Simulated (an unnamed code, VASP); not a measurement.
**BiS: VASP beside the unnamed code**

```
Bi S
1.0
     2.84711   -2.80452    0.00000
     2.84711    2.80452    0.00000
    -1.65829    0.00000   10.92523
Bi S
2 2
Direct
  0.81083 0.81083 0.65729
  0.18918 0.18918 0.34271
  0.26639 0.26639 0.61440
  0.73361 0.73361 0.38560
```

Alike in both runs: task single point; functional PBE-based screened hybrid with a share of 0.35 of exact exchange and HFSCREEN = 0.2078699; k mesh 4 × 4 × 2; occupations fermi-dirac, width 0.05 eV; no spin polarisation.

```csv
,VASP,unnamed code
version,VASP 6.6.1,unnamed code
potentials or method,"VASP PAW PBE potentials, release 64 (Bi_d, S)",unnamed-code PAW
plane-wave cutoff (eV),400,420
valence electrons in the cell,42,42
```

The unnamed code gave:

```
gap on the k mesh at the Fermi level (eV) : none
rms of the force components (eV/Å)        : 0.251
```

Q: Which values does VASP return?

A: gap on the k mesh at the Fermi level (eV): none; rms of the force components (eV/Å): 0.248.

VASP's potentials were made for PBE, not for PBE-based screened hybrid. Atom by atom the forces differ by 0.004 eV/Å (rms over components). A gap of «none» marks a metal or a gap that the smearing closes. The functional is the same, so the differences come from potentials, cutoffs and numerics.

The k mesh is coarse, so the values compare programs but aren't converged. Spin-orbit coupling is off throughout.

Time and hardware:

- unnamed code: 78 s of wall time on 2 threads of an Arm Neoverse V1, started by `dft run input.yaml --threads 2 --pin off --max-ram 5632MiB --backend cpu --events-out ev --progress --plain --runs-dir out`.

Each time is that of a single run on a host shared with other jobs, which can slow it. A time includes anything else that the run computed. The unnamed code was a development build.
